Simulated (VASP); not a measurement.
A run of VASP 6.6.1 is set up as follows.

The input INCAR:

```
PREC = Accurate
ENCUT = 400
EDIFF = 1E-6
ISMEAR = 0
SIGMA = 0.05
LREAL = F
LASPH = T
NELM = 120
ALGO = Normal
ISIF = 2
LWAVE = F
LCHARG = F
LDIPOL = T
IDIPOL = 3
DIPOL = 0.5 0.5 0.334
GGA = PE
IVDW = 12
NBANDS = 21
GGA_COMPAT = F
NELMDL = -8
```

Contents of KPOINTS:

```
Automatic mesh
0
Gamma
  6 6 1
```

Contents of POSCAR:

```
CdTeHCl
1.0
    4.6795476115      0.0000000000      0.0000000000
   -2.3397738057      4.0526071098      0.0000000000
    0.0000000000      0.0000000000     18.5299487558
Cd Te Cl H
1 1 1 1
Direct
    0.3333333333      0.6666666667      0.2444663402
    0.6666666667      0.3333333333      0.2158667600
    0.2023388840      0.6011695404      0.4387464241
   -0.2023388840      0.3988304596      0.4387464241
```

Potentials or basis: VASP PAW PBE potentials, release 64 (Cd, Te, Cl, H).

The run is started by

```bash
$ cat potpaw_PBE.64/Cd/POTCAR potpaw_PBE.64/Te/POTCAR potpaw_PBE.64/Cl/POTCAR potpaw_PBE.64/H/POTCAR > POTCAR
$ mpirun -np 1 vasp_std > vasp.out
```

**Question.** What does it give for the dispersion energy per atom?

**Answer.** -0.110 eV.

**Question.** Predict the band gap on the k mesh.

**Answer.** 0.53 eV.

**Question.** Estimate the largest force.

**Answer.** 4.061 eV/Å.

Forces on the atoms (eV/Å):
```
Cd  -0.010 -0.006  0.107
Te  -0.013 -0.007  0.014
Cl  -3.493 -2.017 -0.030
H    3.516  2.030 -0.092
```

Caveat: semilocal functionals underestimate gaps, and a narrow one can read as zero; spin-orbit coupling is left out, which moves the levels of the heavy elements.

The PBE+D3(BJ) single point behind this (4 atoms in its input) took 2.2 min of wall time on one MPI rank of Intel Xeon 8481C. The host was shared with other jobs.
